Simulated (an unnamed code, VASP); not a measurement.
Two plane-wave programs on InSb3

File INCAR:

```
SYSTEM = InSb3
PREC = Accurate ; ENCUT = 520
EDIFF = 1E-6 ; ISMEAR = 0
SIGMA = 0.15 ; LREAL = .FALSE.
LASPH = .TRUE. ; NELM = 80
ALGO = Normal ; ISIF = 2
LWAVE = .FALSE. ; LCHARG = .FALSE.
GGA = PS ; IVDW = 12
NBANDS = 22
```

KPOINTS

```
regular mesh
0
G
  12 12 12
  0 0 0
```

Contents of POSCAR:

```
InSb3
1.0
    0.0000000000      3.6620664019      3.6620664019
    3.6620664019      0.0000000000      3.6620664019
    3.6620664019      3.6620664019      0.0000000000
In Sb
1 3
Direct
    0.0000000000      0.0000000000      0.0000000000
    0.2500000000      0.2500000000      0.2500000000
    0.7500000000      0.7500000000      0.7500000000
    0.5039414241      0.5039414241      0.5039414241
```

Input for the unnamed code:

```yaml
crystal:
  lattice:
    - [0.0, 3.6620664019, 3.6620664019]
    - [3.6620664019, 0.0, 3.6620664019]
    - [3.6620664019, 3.6620664019, 0.0]
  atoms:
    - { symbol: In, position: [0.0, 0.0, 0.0] }
    - { symbol: Sb, position: [0.25, 0.25, 0.25] }
    - { symbol: Sb, position: [0.75, 0.75, 0.75] }
    - { symbol: Sb, position: [0.5039414241, 0.5039414241, 0.5039414241] }
basis:
  ecutwfc: 420
kpoints:
  mp_grid: { grid: [12, 12, 12] }
hamiltonian:
  xc: pbesol
  dispersion: d3bj
scf:
  occupations: { method: gaussian, width: 0.15 }
output:
  forces: true
  stress: true
  eigenvalues: true
```

Alike in both runs: task single point; functional PBEsol; dispersion D3(BJ); k mesh 12 × 12 × 12; occupations gaussian, width 0.15 eV; no spin polarisation.

|  | VASP | unnamed code |
| --- | --- | --- |
| version | VASP 6.6.1 | unnamed code |
| potentials or method | VASP PAW PBE potentials, release 64 (In_d, Sb) | scalar-relativistic, plane waves, PAW |
| plane-wave cutoff (eV) | 520 | 420 |
| valence electrons in the cell | 28 | 58 |

The unnamed code gave:

* gap on the k mesh at the Fermi level (eV): none
* pressure (GPa): 0.3
* rms of the force components (eV/Å): 0.050

Problem. What did VASP give for the same quantities?

Solution. gap on the k mesh at the Fermi level (eV): none; pressure (GPa): 0.4; rms of the force components (eV/Å): 0.052.

VASP's potentials were made for PBE, not for PBEsol. Atom by atom the forces differ by 0.002 eV/Å (rms over components). A gap of «none» marks a metal or a gap that the smearing closes. VASP's potentials hold 28 valence electrons a cell and the unnamed code's 58, so a difference there can come from the potentials and not from the codes.

Neither program's run includes spin-orbit coupling.

Cost of the runs:

|  | unnamed code | VASP |
| --- | --- | --- |
| wall time | 17 s | not given |
| run on | 1 thread | 1 core |
| processor | AMD EPYC 9R45 (Zen 5) | Intel Xeon Platinum 8559C (Emerald Rapids) |
| launch command | `dft run input.yaml --threads 1 --pin off --max-ram 2560MiB --backend cpu --events-out ev --progress --plain --runs-dir out` | `mpirun -np 1 vasp_std > vasp.out` |

Each run was timed once on a shared host, so it is rough. A run may also have computed things that aren't shown. The unnamed code was a development build. These times show the scale of the cost.
